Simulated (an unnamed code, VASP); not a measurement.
**Two plane-wave programs on SnO2**

```
Sn O
1.0
     1.61709    0.93363    5.05262
    -1.61709    0.93363    5.05262
     0.00000   -1.86726    5.05262
Sn O
1 2
Direct
  0.50000 0.50000 0.50000
  0.23717 0.23717 0.23717
  0.76283 0.76283 0.76283
```

Change from the starting cell: strain +0.0525 x Voigt [0, 0, 1, 0, 0, 0], atoms carried along.

Alike in both runs: task single point; functional r2SCAN; k mesh 12 × 12 × 12; occupations gaussian, width 0.05 eV; no spin polarisation.

```csv
,VASP,unnamed code
version,VASP 6.6.1,unnamed code
potentials or method,"VASP PAW PBE potentials, release 64 (Sn_d, O)","scalar-relativistic, plane waves, PAW"
plane-wave cutoff (eV),520,500
valence electrons in the cell,26,26
```

The unnamed code gave:

| Quantity | Value |
| --- | --- |
| gap on the k mesh at the Fermi level (eV) | 2.44 |
| least direct gap on the mesh (eV) | 2.55 |
| pressure (GPa) | -10.8 |
| traceless stress, the component that is largest in VASP (GPa) | -0.44 |
| rms of the force components (eV/Å) | 0.627 |

Estimate VASP's values.

gap on the k mesh at the Fermi level (eV): 2.43; least direct gap on the mesh (eV): 2.55; pressure (GPa): -9.9; traceless stress, the component that is largest in VASP (GPa): -0.89; rms of the force components (eV/Å): 0.591.

VASP's potentials were made for PBE, not for r2SCAN. Atom by atom the forces differ by 0.036 eV/Å (rms over components). The functional is the same, so the differences come from potentials, cutoffs and numerics.

How long it took:

|  | VASP | unnamed code |
| --- | --- | --- |
| wall time | not given | 12 s |
| run on | 1 core | 1 thread |
| processor | Intel Xeon 8259CL | Intel Xeon at 2.7 GHz |
| launch command | `mpirun -np 1 vasp_std > vasp.out` | `dft run input.yaml --threads 1 --pin off --max-ram 2560MiB --backend cpu --events-out ev --progress --plain --runs-dir out` |

Each run was timed once on a host shared with other jobs, which can slow it. A time includes anything else that the run computed. The unnamed code was a development build.
